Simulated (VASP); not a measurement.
A run of VASP 6.6.1:

The input INCAR:

```
  PREC = Accurate
  ENCUT = 600
  EDIFF = 1E-6
  ISMEAR = 0
  SIGMA = 0.01
  LREAL = F
  LASPH = T
  NELM = 120
  ALGO = Normal
  ISIF = 2
  LWAVE = F
  LCHARG = F
  GGA = PS
  NBANDS = 16
  GGA_COMPAT = F
```

Contents of KPOINTS:

```
regular mesh
0
Gamma
  2 2 2
```

Contents of POSCAR:

```
SiC3
1.0
    2.7964006874      0.0000000000      0.0000000000
    0.0000000000      2.7964006874      0.0000000000
    0.0000000000      0.0000000000      4.0900436006
C Si
3 1
Direct
    0.5000000000      0.0000000000      0.7862689761
    0.5000000000      0.5000000000      0.0000000000
    0.0000000000      0.5000000000      0.2137310239
    0.0000000000      0.0000000000      0.5000000000
```

Potentials or basis: VASP PAW PBE potentials, release 64 (C, Si).

Command:

```console
$ cat potpaw_PBE.64/C/POTCAR potpaw_PBE.64/Si/POTCAR > POTCAR
$ mpirun -np 1 vasp_std > vasp.out
```

Hardware: 1 thread of Intel Xeon 6975P-C, on a shared host.

Question: Estimate the wall time of this run.

Answer: Run time: 4.6 s on 1 thread of Intel Xeon 6975P-C, with other jobs on the host, peak memory 0.14 GiB. Counts: scf iterations 13, k points 6.
